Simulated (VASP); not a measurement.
# H4C17 in VASP: further runs, part 2 of 2

VASP 6.6.1.

**4. Single point, PBE, collinear spin**

Contents of INCAR:

```
ALGO = Normal
EDIFF = 1E-6
ENCUT = 520
GGA = PE
GGA_COMPAT = F
ISIF = 2
ISMEAR = 0
ISPIN = 2
LASPH = T
LCHARG = T
LELF = T
LORBIT = 11
LREAL = F
LVHAR = T
LWAVE = F
MAGMOM = 0 0 0 0 0 0 0 0 0 0 0 0 0 0 0 0 0 0.07 0 0 0.08
NBANDS = 56
NELM = 200
NELMDL = -8
PREC = Accurate
SIGMA = 0.05
```

Contents of KPOINTS:

```
k-points
0
Gamma
  3 3 1
```

Contents of POSCAR:

```
H4C17
1.0
    5.0487420000      0.0000000000      0.0000000000
    2.5243710000      4.3723390000      0.0000000000
    0.0000000000      0.0000000000     15.6764260000
H C
4 17
Direct
    0.1666667848      0.1666666285      0.0637901139
    0.6666667848      0.1666666285      0.0637901139
    0.1666666285      0.6666667429      0.0637901139
    0.6666666285      0.6666667429      0.0637901139
    0.1666667848      0.1666666285      0.1339591052
    0.6666667848      0.1666666285      0.1339591052
    0.1666666285      0.6666667429      0.1339591052
    0.6666666285      0.6666667429      0.1339591052
   -0.1666666285      0.3333332571      0.1668292250
    0.3333333715      0.3333332571      0.1668292250
   -0.1666667848      0.8333333715      0.1668292250
    0.3333332152      0.8333333715      0.1668292250
   -0.1638009839      0.3362282751      0.2796403338
    0.3311795876      0.3366564212      0.2696629959
   -0.1633702531      0.8311960715      0.2696640803
    0.3411859289      0.8412108485      0.2606548202
    0.0170529718     -0.0164829397      0.2998339035
    0.5010254780      0.0010559565      0.2904891077
    0.0033309616      0.5033399743      0.2985554871
    0.4835181636      0.5170616917      0.2998247815
    0.2515576945      0.7516660991      0.3676644153
```

Potentials or basis: VASP PAW PBE potentials, release 64 (H, C).

The run is started by

```
$ cat potpaw_PBE.64/H/POTCAR potpaw_PBE.64/C/POTCAR > POTCAR
$ mpirun -np 1 vasp_std > vasp.out
```

OUTCAR:

```text
EDIFF = 1E-6
   ENCUT = 520
   GGA = PE
   ISIF = 2
   ISMEAR = 0
   ISPIN = 2
   LASPH = T
   LORBIT = 11
   LREAL = F
   NELM = 200
   NELMDL = -8
   PREC = Accurate

 ion  position               nearest neighbor table
   1  0.167  0.167  0.064-   5 1.10
   2  0.667  0.167  0.064-   6 1.10
   3  0.167  0.667  0.064-   7 1.10
   4  0.667  0.667  0.064-   8 1.10
   5  0.167  0.167  0.134-   1 1.10  10 1.55  12 1.55   9 1.55
   6  0.667  0.167  0.134-   2 1.10   9 1.55  11 1.55  10 1.55
   7  0.167  0.667  0.134-   3 1.10  12 1.55  11 1.55  10 1.55
   8  0.667  0.667  0.134-   4 1.10  11 1.55  12 1.55   9 1.55
   9  0.833  0.333  0.167-   6 1.55   5 1.55   8 1.55  13 1.77
  10  0.333  0.333  0.167-   5 1.55   6 1.55   7 1.55  14 1.61
  11  0.833  0.833  0.167-   8 1.55   6 1.55   7 1.55  15 1.61
[... 779 lines left out ...]
      3.78656      0.72872      2.10000         0.126933      0.073307      1.577363
[... 13 lines left out ...]
      3.74641      2.26077      4.70018         0.018368     -0.024753      0.011919
      3.16753      3.28654      5.76366         0.003716     -0.002457      0.035966
 -----------------------------------------------------------------------------------
    total drift:                                0.000080      0.000048      0.000008

  FREE ENERGIE OF THE ION-ELECTRON SYSTEM (eV)
  ---------------------------------------------------
  free  energy   TOTEN  =      -159.8175743700 eV

  energy  without entropy=     -159.8175743699  energy(sigma->0) =     -159.81757437

 total charge

# of ion       s       p       d       tot
------------------------------------------
    1        0.648   0.044   0.000   0.691
    2        0.648   0.044   0.000   0.692
    3        0.648   0.044   0.000   0.692
    4        0.648   0.044   0.000   0.691
    5        0.836   1.752   0.000   2.588
    6        0.836   1.751   0.000   2.587
[... 13 lines left out ...]
   20        0.828   1.688   0.000   2.516
   21        0.928   1.286   0.000   2.214
--------------------------------------------------
tot         16.857  28.882   0.000  45.739

 magnetization (x)

# of ion       s       p       d       tot
------------------------------------------
    1        0.000   0.000   0.000   0.000
    2        0.000   0.000   0.000   0.000
    3       -0.000  -0.000   0.000  -0.000
    4        0.000   0.000   0.000   0.000
    5        0.000   0.000   0.000   0.000
    6        0.000   0.000   0.000   0.000
[... 13 lines left out ...]
   20       -0.000  -0.000   0.000  -0.000
   21        0.000   0.000   0.000   0.000
--------------------------------------------------
tot          0.000   0.000   0.000   0.000
```

OSZICAR:

```text
N       E                     dE             d eps       ncg     rms          rms(c)
DAV:   1     0.480849101599E+03    0.48085E+03   -0.31480E+04  1120   0.108E+03
DAV:   2    -0.106705260412E+03   -0.58755E+03   -0.55833E+03  1576   0.262E+02
DAV:   3    -0.166114314323E+03   -0.59409E+02   -0.58799E+02  1400   0.831E+01
[... 24 lines left out ...]
DAV:  28    -0.159817523894E+03   -0.82385E-04   -0.22984E-05  1112   0.781E-03    0.163E-03
DAV:  29    -0.159817552575E+03   -0.28681E-04   -0.28933E-06  1024   0.361E-03    0.128E-03
DAV:  30    -0.159817565570E+03   -0.12995E-04   -0.38938E-06   976   0.294E-03    0.602E-04
DAV:  31    -0.159817571937E+03   -0.63671E-05   -0.62477E-07   928   0.170E-03    0.659E-04
DAV:  32    -0.159817573881E+03   -0.19443E-05   -0.75114E-07   976   0.138E-03    0.292E-04
DAV:  33    -0.159817574370E+03   -0.48901E-06   -0.67967E-08   968   0.708E-04
   1 F= -.15981757E+03 E0= -.15981757E+03  d E =-.160688E-10  mag=    -0.0000
```

Run time: 15 min. Hardware: 1 thread of Oxide Virtual Turin-like, shared host; peak memory 0.6 GiB.

Results:

```yaml
Free_energy: -159.8176 eV
Largest_force: 3.176 eV/Å
Band_gap_on_the_k_mesh: 0.47 eV (least direct gap 0.49 eV)
Net_moment: 0.00 μB per cell
Valence_electrons_inside_the_program's_atomic_spheres: H 0.69; C 2.59, 2.48, 2.52, 2.45, 2.56, 2.63, 2.53, 2.21 (each value once)
```

Forces on the atoms (eV/Å):
```
H   -0.017  0.018 -0.131
H   -0.005 -0.003 -0.165
H    0.027  0.016 -0.096
H    0.007 -0.024 -0.131
C   -0.082  0.226  1.469
C    0.127  0.073  1.577
C   -0.124 -0.072  1.298
C    0.154 -0.184  1.469
C   -0.264 -0.152 -0.029
C    0.008  0.117 -1.089
C    0.105 -0.051 -1.088
C    0.062  0.037 -3.175
C   -0.020 -0.014 -0.003
C    0.008  0.001 -0.006
C    0.006  0.006 -0.006
C   -0.003 -0.003  0.003
C   -0.015  0.033  0.007
C    0.009  0.005  0.026
C   -0.005 -0.001  0.022
C    0.018 -0.025  0.012
C    0.004 -0.002  0.036
```

Caveat: the k points lie up to 0.48 Å⁻¹ apart; there is no dipole correction, which matters where the two faces differ.

**5. Overview**

```csv
cell,gap on the mesh (eV),moment (μB),largest force (eV/Å)
"as given, atomic positions A",0.24,0.00,2.26
"as given, atomic positions B",0.56,0.00,2.74
"as given, atomic positions C",0.47,0.00,3.18
```

Alike in all rows: task single point; level PBE; potentials or basis VASP PAW PBE potentials, release 64 (H, C); spin collinear; k mesh 3 × 3 × 1; cutoff (eV) 520; smearing gaussian 0.05 eV.

Caveats: all runs use coarse meshes; there is no dipole correction, which matters where the two faces differ.

Total energies depend on the potentials used, so only differences within one code and one set of settings carry meaning.
